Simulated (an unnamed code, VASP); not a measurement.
AlIn3Sb4 in VASP and in the unnamed code

```
Al In Sb
1.0
    -3.26340    3.26340    6.52520
     3.26340   -3.26340    6.52520
     3.26340    3.26340   -6.52520
Al In Sb
1 3 4
Direct
  0.00000 0.00000 0.00000
  0.75000 0.25000 0.50000
  0.50000 0.50000 0.00000
  0.25000 0.75000 0.50000
  0.35960 0.35960 0.47797
  0.11837 0.64040 0.00000
  0.88163 0.88163 0.52203
  0.64040 0.11837 0.00000
```

Alike in both runs: functional PBE; k mesh 8 × 8 × 8; occupations gaussian, width 0.1 eV; no spin polarisation.

The unnamed code relaxed the structure, and its values are those at the end. VASP's run is a single point on that final structure, the one shown.

|  | VASP | unnamed code |
| --- | --- | --- |
| version | VASP 6.6.1 | unnamed code |
| potentials or method | VASP PAW PBE potentials, release 64 (Al, In_d, Sb) | scalar-relativistic, plane waves, PAW |
| plane-wave cutoff (eV) | 520 | 420 |
| valence electrons in the cell | 62 | 102 |

```tsv
	VASP	unnamed code	unnamed code less VASP
gap on the k mesh at the Fermi level (eV)	none	none	-
pressure (GPa)	0.1	0.0	-0.07
rms of the force components (eV/Å)	0.006	0.001	-0.0048
```

A gap of «none» marks a metal or a gap that the smearing closes. With one functional, cell and mesh, what is left measures potentials, basis and numerics. VASP's potentials hold 62 valence electrons a cell and the unnamed code's 102, so a difference there can come from the potentials and not from the codes.

Spin-orbit coupling is off throughout.

Cost of the runs:

- unnamed code: 103 s of wall time on 1 thread of an Intel Xeon 6975P-C (Granite Rapids), started by `dft run input.yaml --threads 1 --pin off --max-ram 2560MiB --backend cpu --events-out ev --progress --plain --runs-dir out`.

Each time is that of a single run on a shared host, so it is rough. The unnamed code's time covers its whole relaxation, of 2 steps. The unnamed code was a development build. These times show the scale of the cost.
